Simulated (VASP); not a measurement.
# Zn3As (Pm-3m) in VASP: relaxation of cell and atoms with PBE

Aim: the relaxation of cell and atoms of Zn3As with PBE.

Everything below comes from runs of VASP 6.6.1. Logs are shortened: lines on timing, memory, paths and dates and some standing lists are left out, and cuts for length are marked.

## (1) The cell of the first run

Symmetry: Pm-3m, No. 221, cubic system. Conventional cell: a = 4.060 Å, b = 4.060 Å, c = 4.060 Å, α = 90.00°, β = 90.00°, γ = 90.00°. Within 3.8 Å of Zn (site symmetry 4/mmm) lie 8 Zn at 2.87 Å and 4 As at 2.87 Å. Within 3.8 Å of As (site symmetry m-3m) lie 12 Zn at 2.87 Å.

## (2) Relaxation of cell and atoms, PBE

INCAR reads:

```
  PREC = Accurate
  ENCUT = 600
  EDIFF = 1E-7
  ISMEAR = 0
  SIGMA = 0.1
  LREAL = F
  LASPH = T
  NELM = 100
  ALGO = Fast
  ISIF = 3
  LWAVE = F
  LCHARG = F
  GGA = PE
  IBRION = 2
  NSW = 100
  EDIFFG = -0.01
```

KPOINTS reads:

```
regular mesh
0
Gamma
  12 12 12
```

POSCAR reads:

```
Zn3As
1.0
    4.0596580375      0.0000000000      0.0000000000
    0.0000000000      4.0596580375      0.0000000000
    0.0000000000      0.0000000000      4.0596580375
Zn As
3 1
Direct
    0.0000000000      0.5000000000      0.5000000000
    0.5000000000      0.0000000000      0.5000000000
    0.5000000000      0.5000000000      0.0000000000
    0.0000000000      0.0000000000      0.0000000000
```

Potentials or basis: VASP PAW PBE potentials, release 64 (Zn, As).

On the command line:

```
$ cat potpaw_PBE.64/Zn/POTCAR potpaw_PBE.64/As/POTCAR > POTCAR
$ mpirun -np 1 vasp_std > vasp.out
```

OUTCAR:

```text
PREC = Accurate
   ENCUT = 600
   EDIFF = 1E-7
   ISMEAR = 0
   LREAL = F
   LASPH = T
   NELM = 100
   ISIF = 3
   GGA = PE
   IBRION = 2
   NSW = 100
   EDIFFG = -0.01

 ion  position               nearest neighbor table
   1  0.000  0.500  0.500-   2 2.87   3 2.87   4 2.87   3 2.87   4 2.87   2 2.87   4 2.87   4 2.87
                             2 2.87   3 2.87   3 2.87   2 2.87
   2  0.500  0.000  0.500-   1 2.87   3 2.87   4 2.87   3 2.87   4 2.87   1 2.87   3 2.87   3 2.87
                             1 2.87   4 2.87   4 2.87   1 2.87
   3  0.500  0.500  0.000-   1 2.87   2 2.87   4 2.87   1 2.87   2 2.87   2 2.87   4 2.87   2 2.87
                             1 2.87   4 2.87   1 2.87   4 2.87
   4  0.000  0.000  0.000-   1 2.87   2 2.87   3 2.87   1 2.87   2 2.87   1 2.87   3 2.87   1 2.87
                             2 2.87   3 2.87   2 2.87   3 2.87

  LATTYP: Found a simple cubic cell.
 ALAT       =     4.0596580375

  Lattice vectors:

 A1 = (   4.0596580375,   0.0000000000,   0.0000000000)
 A2 = (   0.0000000000,   4.0596580375,   0.0000000000)
 A3 = (   0.0000000000,   0.0000000000,   4.0596580375)

Analysis of symmetry for initial positions (statically):
=====================================================================
 Subroutine PRICEL returns:
 Original cell was already a primitive cell.

 Routine SETGRP: Setting up the symmetry group for a
 simple cubic supercell.

 Subroutine GETGRP returns: Found 48 space group operations
 (whereof 48 operations were pure point group operations)
 out of a pool of 48 trial point group operations.

The static configuration has the point symmetry O_h .

Analysis of symmetry for dynamics (positions and initial velocities):
=====================================================================
 Subroutine PRICEL returns:
 Original cell was already a primitive cell.

 Routine SETGRP: Setting up the symmetry group for a
 simple cubic supercell.

 Subroutine GETGRP returns: Found 48 space group operations
 (whereof 48 operations were pure point group operations)
 out of a pool of 48 trial point group operations.

The dynamic configuration has the point symmetry O_h .

 Subroutine INISYM returns: Found 48 space group operations
 (whereof 48 operations are pure point group operations),
 and found     1 'primitive' translations

----------------------------------------------------------------------------------------

                                     Primitive cell

  volume of cell :      66.9065

  direct lattice vectors                    reciprocal lattice vectors
     4.059658038  0.000000000  0.000000000     0.246326166  0.000000000  0.000000000
     0.000000000  4.059658038  0.000000000     0.000000000  0.246326166  0.000000000
     0.000000000  0.000000000  4.059658038     0.000000000  0.000000000  0.246326166

  length of vectors
     4.059658038  4.059658038  4.059658038     0.246326166  0.246326166  0.246326166

  position of ions in fractional coordinates (direct lattice)
     0.000000000  0.500000000  0.500000000
     0.500000000  0.000000000  0.500000000
     0.500000000  0.500000000  0.000000000
     0.000000000  0.000000000  0.000000000

  ion indices of the primitive-cell ions
   primitive index   ion index
                 1           1
                 2           2
                 3           3
                 4           4

----------------------------------------------------------------------------------------

 KPOINTS: regular mesh

Automatic generation of k-mesh.
 Grid dimensions read from file:
 generate k-points for:   12   12   12

[... 68 lines left out ...]
   NFREE  =      1    steps in history (QN), initial steepest desc. (CG)
   ISIF   =      3    stress and relaxation
   ISYM   =      2    0-nonsym 1-usesym 2-fastsym
   POTIM  = 0.5000    time-step for ionic-motion
   TEBEG  =    0.0;   TEEND  =   0.0 temperature during run
   PSTRESS=    0.0 pullay stress
   NELECT =      41.0000    total number of electrons
   NUPDOWN=      -1.0000    fix difference up-down
   EMIN   =  10.00;   EMAX   =-10.00  energy-range for DOS
   EFERMI =   0.00;   METHOD = LEGACY
   ISMEAR =     0;   SIGMA  =   0.10  broadening in eV -4-tet -1-fermi 0-gaus
   EFERMI_NEDOS =   21; number of points for ismear=-14 and -15
   IALGO  =     68    algorithm
   IMIX   =      4    mixing-type and parameters
     AMIX     =   0.40;   BMIX     =  1.00
     AMIX_MAG =   1.60;   BMIX_MAG =  1.00
  volume/ion in A,a.u.               =      16.73       112.88
  Fermi-wavevector in a.u.,A,eV,Ry     =   1.390529  2.627718 26.307823  1.933570
  Thomas-Fermi vector in A             =   2.514455
   LORBIT       =      0    0 simple, 1 ext, 2 COOP (PROOUT), +10 PAW based schemes
   GGA     = PE    functional components
   LHFCALC =     F    Hartree Fock is set to
   AEXX    =    0.0000 exact exchange contribution
   IVDW    =     0    specifies the selected vdW correction
   LEPSILON=     F    determine dielectric tensor
   LRPA    =     F    only Hartree local field effects (RPA)
 conjugate gradient relaxation of ions
 non-spin polarized calculation
 RMM-DIIS sequential band-by-band and
 Gauss-broadening in eV      SIGMA  =   0.10
  energy-cutoff  :      600.00
  volume of cell :       66.91
 maximum number of plane-waves:      2272
   NGX = 17   NGY = 17   NGZ = 17

--------------------------------------- Ionic step        1  -------------------------------------------

 number of electron      41.0000029 magnetization

 Free energy of the ion-electron system (eV)
  ---------------------------------------------------
  ext. energy  EPLUGINS =         0.00000000
  ---------------------------------------------------
  free energy    TOTEN  =        -7.53258437 eV

  energy without entropy =       -7.52707233  energy(sigma->0) =       -7.52982835

------------------------ aborting loop because EDIFF is reached ----------------------------------------

  FORCE on cell =-STRESS in cart. coord.  units (eV):
  Direction    XX          YY          ZZ          XY          YZ          ZX
  --------------------------------------------------------------------------------------
  -------------------------------------------------------------------------------------
  Total        0.0457912      0.0457912      0.0457912      0.0000000      0.0000000      0.0000000
  in kB        1.0965405      1.0965405      1.0965405      0.0000000      0.0000000      0.0000000
  external PRESSURE =       1.0965405 kB  Pullay stress =       0.0000000 kB

 VOLUME and BASIS-vectors are now :
 -----------------------------------------------------------------------------
  energy-cutoff  :      600.00
  volume of cell :       66.91
      direct lattice vectors                 reciprocal lattice vectors
     4.059658038  0.000000000  0.000000000     0.246326166  0.000000000  0.000000000
     0.000000000  4.059658038  0.000000000     0.000000000  0.246326166  0.000000000
     0.000000000  0.000000000  4.059658038     0.000000000  0.000000000  0.246326166

 POSITION                                       TOTAL-FORCE (eV/Angst)
 -----------------------------------------------------------------------------------
      0.00000      2.02983      2.02983         0.000000      0.000000      0.000000
      2.02983      0.00000      2.02983         0.000000      0.000000      0.000000
      2.02983      2.02983      0.00000         0.000000      0.000000      0.000000
      0.00000      0.00000      0.00000         0.000000      0.000000      0.000000
 -----------------------------------------------------------------------------------
    total drift:                                0.000000     -0.000000     -0.000000

  FREE ENERGIE OF THE ION-ELECTRON SYSTEM (eV)
  ---------------------------------------------------
  free  energy   TOTEN  =        -7.5325843695 eV

  energy  without entropy=       -7.5270723349  energy(sigma->0) =       -7.52982835

--------------------------------------- Ionic step        2  -------------------------------------------

 number of electron      41.0000024 magnetization

 Free energy of the ion-electron system (eV)
  ---------------------------------------------------
  ext. energy  EPLUGINS =         0.00000000
  ---------------------------------------------------
  free energy    TOTEN  =        -7.53257045 eV

  energy without entropy =       -7.52704468  energy(sigma->0) =       -7.52980757

 E-fermi :   4.0048     XC(G=0): -11.1345

 val. band max:        3.9784370640   @ k =   0.5000   0.0833   0.0000
 cond. band min:       4.0096633580   @ k =   0.1667   0.1667   0.1667
 fundamental gap:      0.0312262941
 Fermi energy:         4.0047950529

 k-point     1 :       0.0000    0.0000    0.0000
  band No.  band energies     occupation
      1      -8.8770      2.00000
      2      -4.2614      2.00000
      3      -3.9305      2.00000
      4      -3.9305      2.00000
      5      -3.9305      2.00000
      6      -3.8444      2.00000
[... 637 lines left out ...]
     23       6.6683      0.00000
     24       7.6190      0.00000

 [... further k-points ...]

------------------------ aborting loop because EDIFF is reached ----------------------------------------

  FORCE on cell =-STRESS in cart. coord.  units (eV):
  Direction    XX          YY          ZZ          XY          YZ          ZX
  --------------------------------------------------------------------------------------
  -------------------------------------------------------------------------------------
  Total       -0.0344255     -0.0344255     -0.0344255      0.0000000     -0.0000000      0.0000000
  in kB       -0.8230062     -0.8230062     -0.8230062      0.0000000     -0.0000000      0.0000000
  external PRESSURE =      -0.8230062 kB  Pullay stress =       0.0000000 kB

 VOLUME and BASIS-vectors are now :
 -----------------------------------------------------------------------------
  energy-cutoff  :      600.00
  volume of cell :       67.02
      direct lattice vectors                 reciprocal lattice vectors
     4.061900076 -0.000000000  0.000000000     0.246190202  0.000000000 -0.000000000
     0.000000000  4.061900076  0.000000000     0.000000000  0.246190202 -0.000000000
     0.000000000  0.000000000  4.061900076    -0.000000000 -0.000000000  0.246190202

 POSITION                                       TOTAL-FORCE (eV/Angst)
 -----------------------------------------------------------------------------------
      0.00000      2.03095      2.03095         0.000000      0.000000      0.000000
      2.03095     -0.00000      2.03095         0.000000      0.000000      0.000000
      2.03095      2.03095      0.00000        -0.000000     -0.000000      0.000000
      0.00000      0.00000      0.00000        -0.000000     -0.000000      0.000000
 -----------------------------------------------------------------------------------
    total drift:                                0.000000     -0.000000     -0.000000

  FREE ENERGIE OF THE ION-ELECTRON SYSTEM (eV)
  ---------------------------------------------------
  free  energy   TOTEN  =        -7.5325704524 eV

  energy  without entropy=       -7.5270446782  energy(sigma->0) =       -7.52980757

 reached required accuracy - stopping structural energy minimisation
```

Run time: 2.6 min. Hardware: 1 thread of Intel Xeon 8481C, shared host; peak memory 0.29 GiB.

What came out:

```
Free energy                           : -7.5326 eV
Relaxed volume                        : 16.75 Å³/atom
Relaxed cell                          : a = 4.062 Å, b = 4.062 Å, c = 4.062 Å, α = 90.00°, β = 90.00°, γ = 90.00°
Space group after relaxing (to 0.1 Å) : Pm-3m (No. 221)
Ionic steps                           : 2
Pressure after relaxing               : -0.1 GPa
Band gap on the k mesh                : zero (an odd number of electrons rules out a gap without spin polarisation)
```

Final structure:
```
CELL_PARAMETERS angstrom
4.06190 0.00000 0.00000
0.00000 4.06190 0.00000
0.00000 0.00000 4.06190
ATOMIC_POSITIONS crystal
Zn 0.00000 0.50000 0.50000
Zn 0.50000 0.00000 0.50000
Zn 0.50000 0.50000 0.00000
As 0.00000 0.00000 0.00000
```

Levels at points of the mesh, in eV from the Fermi level:
| k point | band 18 | band 19 | band 20 | band 21 | band 22 | band 23 |
| --- | --- | --- | --- | --- | --- | --- |
| (0.00, 0.00, 0.00) | -3.17 | -3.17 | -3.17 | 0.41 | 0.41 | 4.40 |
| (0.50, 0.00, 0.00) | -2.19 | -1.48 | -1.48 | 1.21 | 1.30 | 1.30 |
| (0.50, 0.50, 0.00) | -5.61 | -5.22 | -0.39 | 1.22 | 2.84 | 2.84 |
| (0.50, 0.50, 0.50) | -4.88 | -4.88 | -2.81 | -2.34 | -2.34 | -2.34 |

The gap in the log of VASP goes by the Fermi energy; the results here count the filled bands.